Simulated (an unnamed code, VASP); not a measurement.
**Bi4C: VASP beside the unnamed code**

```
Bi C
1.0
     3.80509    0.00000    0.00000
     0.00000    3.80509    0.00000
     0.00000    0.00000   10.01134
Bi C
4 1
Cartesian
  1.9025 1.9025 0.0000
  0.0000 0.0000 8.1715
  0.0000 0.0000 1.8398
  0.0000 0.0000 5.0057
  1.9025 1.9025 5.0057
```

Alike in both runs: functional PBE; k mesh 4 × 4 × 2; occupations gaussian, width 0.1 eV; no spin polarisation.

The unnamed code relaxed the structure, and its values are those at the end. VASP's run is a single point on that final structure, the one shown.

```csv
,VASP,unnamed code
version,VASP 6.6.1,unnamed code
potentials or method,"VASP PAW PBE potentials, release 64 (Bi_d, C)","scalar-relativistic, plane waves, PAW"
plane-wave cutoff (eV),520,420
valence electrons in the cell,64,64
```

VASP gave:

| Quantity | Value |
| --- | --- |
| gap on the k mesh at the Fermi level (eV) | none |
| pressure (GPa) | -0.1 |

Q: Estimate the unnamed code's values.

A: gap on the k mesh at the Fermi level (eV): none; pressure (GPa): 0.0.

A gap of «none» marks a metal or a gap that the smearing closes.

The k mesh is coarse, so the values compare programs but aren't converged. Spin-orbit coupling is off throughout.

Run times:

- unnamed code: 55 s of wall time on 1 thread of an Arm Neoverse V2, started by `dft run input.yaml --threads 1 --pin off --max-ram 2560MiB --backend cpu --events-out ev --progress --plain --runs-dir out`.

Each time is that of a single run on a host shared with other jobs, which can slow it. The unnamed code's time covers its whole relaxation, of 14 steps. The unnamed code was a development build.
